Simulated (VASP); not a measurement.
KNbO2: relaxation of cell and atoms with PBE

Crystal: KNbO2.

```
K Nb O
1.0
     3.51508    0.00000    0.00000
    -1.75754    3.04415    0.00000
     0.00000    0.00000    6.91849
K Nb O
1 1 2
Direct
  0.66667 0.33333 0.85929
  0.66667 0.33333 0.23904
  0.33333 0.66667 0.91870
  0.00000 0.00000 0.62061
```

The cell was built from a structure type or drawn by symmetry, and may not be a known phase.

| Item | Value |
| --- | --- |
| Program | VASP 6.6.1 |
| Task | relaxation of cell and atoms |
| Functional | PBE |
| Potentials or basis | VASP PAW PBE potentials, release 64 (K_sv, Nb_sv, O) |
| Cutoff | 600 eV |
| k mesh | 6 × 6 × 4 |
| Occupations | gaussian, width 0.1 eV |
| Spin | collinear spin, zero start |
| Starting moments | [0.0, 0.0, 0.0, 0.0] μB |
| Dipole correction | no |
| Further INCAR settings | ALGO = Normal; EDIFF = 1e-07; IBRION = 2; EDIFFG = -0.04; NSW = 90; ISIF = 3 |

```
Relaxed volume                                        : 13.18 Å³/atom
Relaxed cell                                          : a = 3.030 Å, b = 3.030 Å, c = 6.629 Å, α = 90.00°, β = 90.00°, γ = 120.00°
Space group after relaxing (to 0.1 Å)                 : P-3m1 (No. 164)
Energy gained by relaxing                             : 3297.7 meV/atom
Ionic steps                                           : 24
Pressure after relaxing                               : 0.1 GPa
Largest force after relaxing                          : 0.022 eV/Å
Band gap on the k mesh                                : zero (filled and empty bands overlap)
Net moment                                            : 0.00 μB per cell
Valence electrons inside the program's atomic spheres : K 7.65; Nb 10.52; O 5.00
```

Forces in eV/Å, atoms in the order of the input:
```
K    0.000  0.000  0.018
Nb   0.000  0.000 -0.022
O    0.000  0.000  0.010
O    0.000  0.000 -0.006
```

Stress tensor (GPa, compression positive):
```
0.05 0.00 0.00
0.00 0.05 0.00
0.00 0.00 0.22
```

The path:
```csv
step,energy change (eV),largest force (eV/Å),pressure (GPa),volume (Å³)
1,0.0000,6.0184,1.03,74.03
2,-3.9171,5.8984,-11.54,74.84
3,-6.2075,3.8469,-17.21,74.27
4,-8.5236,3.5213,-12.90,64.25
5,-9.1626,5.6958,-0.13,57.32
6,-10.9667,2.4980,25.40,51.02
7,-11.0003,2.5534,21.59,51.59
8,-12.0609,1.8259,0.09,58.75
9,-12.1457,1.8751,-4.83,61.30
10,-12.1491,1.9416,-6.03,62.02
11,-12.5493,1.3791,-5.75,60.94
12,-12.7692,1.2708,-4.79,59.68
13,-12.3158,5.2711,1.42,56.68
14,-12.8022,1.3811,-4.58,59.28
15,-12.8101,1.5428,-4.20,58.97
16,-13.0120,1.3388,-1.27,55.81
17,-13.0744,0.9154,2.22,53.15
18,-13.1678,0.3457,-1.99,53.30
19,-13.1678,0.3521,-2.01,53.30
20,-13.1866,0.0364,1.71,52.06
21,-13.1891,0.1113,0.72,52.37
22,-13.1905,0.0763,-0.19,52.74
23,-13.1905,0.0745,-0.11,52.71
24,-13.1909,0.0222,0.10,52.71
```

Final structure:
```cif
data_structure
_symmetry_space_group_name_H-M 'P 1'
_symmetry_Int_Tables_number 1
_cell_length_a 3.0301
_cell_length_b 3.0301
_cell_length_c 6.6287
_cell_angle_alpha 90.000
_cell_angle_beta 90.000
_cell_angle_gamma 120.000
_cell_volume 52.71
loop_
_atom_site_label
_atom_site_type_symbol
_atom_site_fract_x
_atom_site_fract_y
_atom_site_fract_z
_atom_site_occupancy
K1 K 0.66667 0.33333 0.78411 1
Nb1 Nb 0.66667 0.33333 0.28455 1
O1 O 0.33333 0.66667 0.08581 1
O2 O 0.00000 0.00000 0.48316 1
```

Levels at points of the mesh, in eV from the Fermi level:
Spin up:
| k point | band 15 | band 16 | band 17 | band 18 | band 19 | band 20 |
| --- | --- | --- | --- | --- | --- | --- |
| (0.00, 0.00, 0.00) | -3.42 | -3.42 | -0.39 | 0.30 | 0.30 | 2.12 |
| (0.50, 0.00, 0.00) | -4.33 | -3.85 | -1.64 | 2.08 | 2.82 | 2.88 |
| (0.00, 0.00, 0.50) | -3.48 | -3.48 | 0.18 | 0.33 | 0.33 | 2.08 |
| (0.50, 0.00, 0.50) | -4.82 | -3.96 | -1.38 | 2.23 | 2.80 | 2.88 |
Spin down:
| k point | band 14 | band 15 | band 16 | band 17 | band 18 | band 19 | band 20 | band 21 |
| --- | --- | --- | --- | --- | --- | --- | --- | --- |
| (0.00, 0.00, 0.00) | -4.16 | -3.42 | -3.42 | -0.39 | 0.30 | 0.30 | 2.12 | 3.32 |
| (0.50, 0.00, 0.00) | -5.24 | -4.33 | -3.85 | -1.64 | 2.08 | 2.82 | 2.88 | 3.77 |
| (0.00, 0.00, 0.50) | -4.85 | -3.48 | -3.48 | 0.18 | 0.33 | 0.33 | 2.08 | 3.57 |
| (0.50, 0.00, 0.50) | -5.35 | -4.82 | -3.96 | -1.38 | 2.23 | 2.80 | 2.88 | 4.48 |

Wall time 52 min on 1 thread of AMD EPYC 7R13, with other jobs on the host, peak memory 0.28 GiB.

Caveat: the volume moved by over 15 % at a fixed basis, so the end points are rough.
